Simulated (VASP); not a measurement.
Input of a VASP 6.6.1 run:

File INCAR:

```
ALGO = Normal
DIPOL = 0.5 0.5 0.482
EDIFF = 1E-6
ENCUT = 400
GGA = CA
GGA_COMPAT = False
IDIPOL = 3
ISIF = 2
ISMEAR = 1
LASPH = True
LCHARG = True
LDIPOL = True
LELF = True
LREAL = False
LVACPOTAV = True
LVHAR = True
LWAVE = False
NBANDS = 61
NELM = 120
NELMDL = -8
PREC = Accurate
SIGMA = 0.1
```

The input KPOINTS:

```
k-points
0
Gamma
  10 10 1
```

File POSCAR:

```
Si2Mo3
1.0
    3.1752113407      0.0000000000      0.0000000000
    0.0000000000      3.1752113407      0.0000000000
    0.0000000000      0.0000000000     24.7142979578
Si Mo
4 6
Direct
    0.0000000000      0.0000000000      0.2427744462
    0.0000000000      1.0000000000      0.3429280440
    0.5000000000      0.5000000000      0.3953140480
    0.5000000000      0.5000000000      0.5036055272
    0.5000000000      0.5000000000      0.2896087900
    0.0000000000      0.0000000000      0.4463930341
    0.0000000000      0.0000000000      0.5607326319
    0.5000000000      0.5000000000      0.6176917724
    0.0000000000      0.0000000000      0.6836320970
    0.5000000000      0.5000000000      0.7355849660
```

Potentials or basis: VASP PAW LDA potentials, release 64 (Si, Mo_sv).

Command:

```bash
$ cat potpaw_LDA.64/Si/POTCAR potpaw_LDA.64/Mo_sv/POTCAR > POTCAR
$ mpirun -np 1 vasp_std > vasp.out
```

Task: What does it give for the band gap on the k mesh?

Result: Zero (bands 50 and 51 overlap by 1.41 eV).

Task: What does it give for the largest force?

Result: 0.087 eV/Å.

Forces in eV/Å, atoms in the order of the input:
```
Si   0.000  0.000 -0.033
Si   0.000  0.000  0.007
Si   0.000  0.000 -0.024
Si   0.000  0.000 -0.008
Mo   0.000  0.000  0.004
Mo   0.000  0.000  0.002
Mo   0.000  0.000 -0.028
Mo   0.000  0.000  0.012
Mo   0.000  0.000 -0.019
Mo   0.000  0.000  0.087
```

Cost: the LDA single point behind this (10 atoms in its input) took 22 min on one MPI rank of Intel Xeon 8259CL. The host was shared with other jobs.
